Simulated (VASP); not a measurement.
Crystal: BeH2.

```
Be H
1.0
     4.20498   -1.23571    0.00000
     4.20498    1.23571    0.00000
    -2.42974    0.00000    5.83735
Be H
2 4
Cartesian
  5.7277 0.0000 2.5178
  0.2525 0.0000 3.3195
  1.1188 0.0000 0.6472
  3.3349 0.0000 1.7675
  2.6453 0.0000 4.0699
  4.8614 0.0000 5.1901
```

The cell was built from a structure type or drawn by symmetry, and may not be a known phase.

```yaml
Program: VASP 6.6.1
Task: relaxation of cell and atoms
Functional: PBE
Potentials_or_basis: VASP PAW PBE potentials, release 64 (Be, H)
Cutoff: 600 eV
k_mesh: 5 × 5 × 2
Occupations: gaussian, width 0.15 eV
Spin: no spin polarisation
```

At the start: pressure -13.6 GPa; volume 10.11 Å³/atom.

Problem. Where does the relaxation end?

Solution. Over 24 steps the energy falls by 1009.4 meV/atom and the volume is 7.88 Å³/atom (-22.0 %); space group C2/m (No. 12, to 0.1 Å) before and after.

Step by step:
```tsv
step	energy change (eV)	largest force (eV/Å)	pressure (GPa)	volume (Å³)
1	0.0000	3.4456	-13.61	60.66
2	-2.0986	1.7085	-17.22	53.34
3	-5.0834	2.3153	17.36	34.03
4	-5.1205	1.5884	0.05	38.01
5	-5.1956	1.8342	6.51	36.28
6	-5.6148	1.4837	13.66	35.77
7	-5.6842	0.7749	11.25	35.93
8	-5.9437	0.2292	1.35	39.03
9	-5.9454	0.1886	0.64	39.32
10	-5.9684	0.1460	0.26	39.85
11	-5.9704	0.2312	0.17	40.06
12	-5.9813	0.1512	0.35	40.35
13	-5.9838	0.2122	0.52	40.57
14	-5.9932	0.1541	0.87	40.91
15	-6.0095	0.1472	1.93	41.96
16	-6.0113	0.2243	2.43	42.45
17	-6.0181	0.1934	2.08	42.91
18	-6.0336	0.0928	1.05	44.28
19	-6.0404	0.2309	-0.83	47.09
20	-6.0419	0.1749	-0.29	46.25
21	-6.0454	0.0980	-0.44	46.63
22	-6.0468	0.1140	-0.61	47.07
23	-6.0498	0.1010	-0.50	47.13
24	-6.0565	0.0753	-0.17	47.31
```

Final structure:
```cif
data_structure
_symmetry_space_group_name_H-M 'P 1'
_symmetry_Int_Tables_number 1
_cell_length_a 4.4786
_cell_length_b 4.4786
_cell_length_c 6.8886
_cell_angle_alpha 130.750
_cell_angle_beta 130.750
_cell_angle_gamma 27.540
_cell_volume 47.31
loop_
_atom_site_label
_atom_site_type_symbol
_atom_site_fract_x
_atom_site_fract_y
_atom_site_fract_z
_atom_site_occupancy
Be1 Be 0.83562 0.83562 0.34379 1
Be2 Be 0.16438 0.16438 0.65621 1
H1 H 0.20412 0.20412 0.16169 1
H2 H 0.55331 0.55331 0.40463 1
H3 H 0.44669 0.44669 0.59537 1
H4 H 0.79588 0.79588 0.83831 1
```

Caveat: the k points lie up to 0.62 Å⁻¹ apart in the final cell; the volume moved by over 15 % at a fixed basis, so the end points are rough; the relaxation stopped at a loose force limit of 0.08 eV/Å, so its end isn't a converged minimum.

The PBE cell relaxation behind this (6 atoms in its input) needed 9.1 min on one MPI rank of Intel Xeon 8259CL. The command was `mpirun -np 1 vasp_std > vasp.out`. The host was shared with other jobs, which can slow a run.
